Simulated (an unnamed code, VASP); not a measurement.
## Cu in VASP and in the unnamed code

INCAR

```
SYSTEM = Cu
  ALGO = Normal
  EDIFF = 1E-6
  ENCUT = 520
  GGA = PS
  ISIF = 2
  ISMEAR = -1
  LASPH = .TRUE.
  LCHARG = .FALSE.
  LREAL = .FALSE.
  LWAVE = .FALSE.
  NBANDS = 18
  NELM = 60
  PREC = Accurate
  SIGMA = 0.15
```

File KPOINTS:

```
k-points
0
G
  16 16 9
  0 0 0
```

The input POSCAR:

```
Cu
1.0
    2.5341000000     -0.0126705000     -0.0126705000
   -1.2780229500      2.2009252500     -0.0046377000
   -0.0205628500     -0.0205628500      4.1125700000
Cu
2
Direct
    0.3333333333      0.6666666667      0.2500000000
    0.6666666667      0.3333333333      0.7500000000
```

Input for the unnamed code:

```yaml
crystal:
  lattice:
    - [2.5341, -0.012670500000000001, -0.012670500000000001]
    - [-1.27802295, 2.2009252499999996, -0.004637699999999999]
    - [-0.02056285, -0.02056285, 4.11257]
  atoms:
    - { symbol: Cu, position: [0.3333333333333333, 0.6666666666666666, 0.25] }
    - { symbol: Cu, position: [0.6666666666666666, 0.3333333333333333, 0.75] }
basis:
  ecutwfc: 510.0
kpoints:
  mp_grid:
    grid: [16, 16, 9]
hamiltonian:
  xc: pbesol
scf:
  max_iter: 95
  occupations:
    method: fermi_dirac
    width: 0.15
output:
  stress: true
```

Alike in both runs: task single point; functional PBEsol; k mesh 16 × 16 × 9; occupations fermi-dirac, width 0.15 eV; no spin polarisation.

|  | VASP | unnamed code |
| --- | --- | --- |
| version | VASP 6.6.1 | unnamed code |
| potentials or method | VASP PAW PBE potentials, release 64 (Cu), cutoff 520 eV | plane waves, PAW |
| valence electrons in the cell | 22 | 38 |

|  | VASP | unnamed code | unnamed code less VASP |
| --- | --- | --- | --- |
| pressure (GPa) | -0.8 | -1.5 | -0.74 |
| traceless stress, the component that is largest in VASP (GPa) | 1.22 | 1.25 | +0.027 |

VASP's potentials were made for PBE, not for PBEsol. VASP's potentials hold 22 valence electrons a cell and the unnamed code's 38, so a difference there can come from the potentials and not from the codes.
